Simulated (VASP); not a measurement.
Wanted: the native input for a VASP 6.6.1 run.

```
Task                   : single point
Functional             : r2SCAN
Potentials or basis    : VASP PAW PBE potentials, release 64 (Os)
Cutoff                 : 520 eV
k mesh                 : 16 × 16 × 16
Occupations            : fermi-dirac, width 0.1 eV
Spin                   : no spin polarisation
Dipole correction      : no
Further INCAR settings : ALGO = Normal; EDIFF = 1e-07; NBANDS = 10
```

Crystal: Os.

```
Os
1.0
    -1.53569    1.53569    1.53569
     1.53569   -1.53569    1.53569
     1.53569    1.53569   -1.53569
Os
1
Direct
  0.00000 0.00000 0.00000
```

This isn't the form of Os at room conditions, which is hcp.

One way to write it, as run:

POSCAR

```
Os
1.0
   -1.5356926492      1.5356926492      1.5356926492
    1.5356926492     -1.5356926492      1.5356926492
    1.5356926492      1.5356926492     -1.5356926492
Os
1
Direct
    0.0000000000      0.0000000000      0.0000000000
```

INCAR.step1

```
ALGO = Normal
EDIFF = 1E-4
ENCUT = 520
GGA = PE
ISMEAR = -1
LASPH = T
LCHARG = F
LREAL = F
LWAVE = T
NBANDS = 10
NELM = 80
PREC = Accurate
SIGMA = 0.1
```

INCAR.step2

```
ALGO = Normal
EDIFF = 1E-7
ENCUT = 520
ISIF = 2
ISMEAR = -1
ISTART = 1
LASPH = T
LCHARG = F
LMIXTAU = T
LREAL = F
LWAVE = F
METAGGA = R2SCAN
NBANDS = 10
NELM = 80
PREC = Accurate
SIGMA = 0.1
```

KPOINTS

```
k-points
0
Gamma
  16 16 16
```

Potentials or basis: VASP PAW PBE potentials, release 64 (Os).

The run is started by

```sh
$ cat potpaw_PBE.64/Os/POTCAR > POTCAR
$ cp INCAR.step1 INCAR
$ mpirun -np 1 vasp_std > vasp.out
$ cp INCAR.step2 INCAR
$ mpirun -np 1 vasp_std > vasp.out
```

Results of the run:

| Property | Result |
| --- | --- |
| Pressure | 1.3 GPa |
| Band gap on the k mesh | zero (bands 4 and 5 overlap by 4.57 eV) |

Caveat: the PAW data sets were made with another functional, which shifts forces and pressure a little; spin-orbit coupling is left out, which moves the levels of the heavy elements.

Run time: 33 s on 1 thread of Intel Xeon 8481C, with other jobs on the host, peak memory 0.14 GiB.
